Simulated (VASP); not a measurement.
Li: single point with PBEsol

Crystal: Li.

```xyz
1
Lattice="-1.7166 1.7166 1.7166 1.7166 -1.7166 1.7166 1.7166 1.7166 -1.7166" Properties=species:S:1:pos:R:3 pbc="T T T"
Li    0.0000    0.0000    0.0000
```

| Property | Result |
| --- | --- |
| Program | VASP 6.6.1 |
| Task | single point |
| Functional | PBEsol |
| Potentials or basis | VASP PAW PBE potentials, release 64 (Li_sv) |
| Cutoff | 750 eV |
| k mesh | 26 × 26 × 26 |
| Occupations | gaussian, width 0.1 eV |
| Spin | no spin polarisation |
| Dipole correction | no |
| Further INCAR settings | ALGO = Normal; EDIFF = 1e-06; NBANDS = 8 |

The pressure is -0.1 GPa and the band gap on the k mesh is zero (an odd number of electrons rules out a gap without spin polarisation).

Levels at points of the mesh, in eV from the Fermi level:
```
           k point  band 1  band 2  band 3  band 4  band 5  band 6
(0.00, 0.00, 0.00)  -45.92   -3.58   14.63   14.63   14.63   19.36
(0.50, 0.00, 0.00)  -45.89    0.23    3.25   10.37   11.85   13.62
(0.50, 0.50, 0.50)  -45.88    5.52    5.52    5.52    7.76    7.76
```

Wall time 77 s on 1 thread of Intel Xeon 8481C (shared host), peak memory 0.23 GiB.

Caveat: the PAW data sets were made with another functional, which shifts forces and pressure a little.
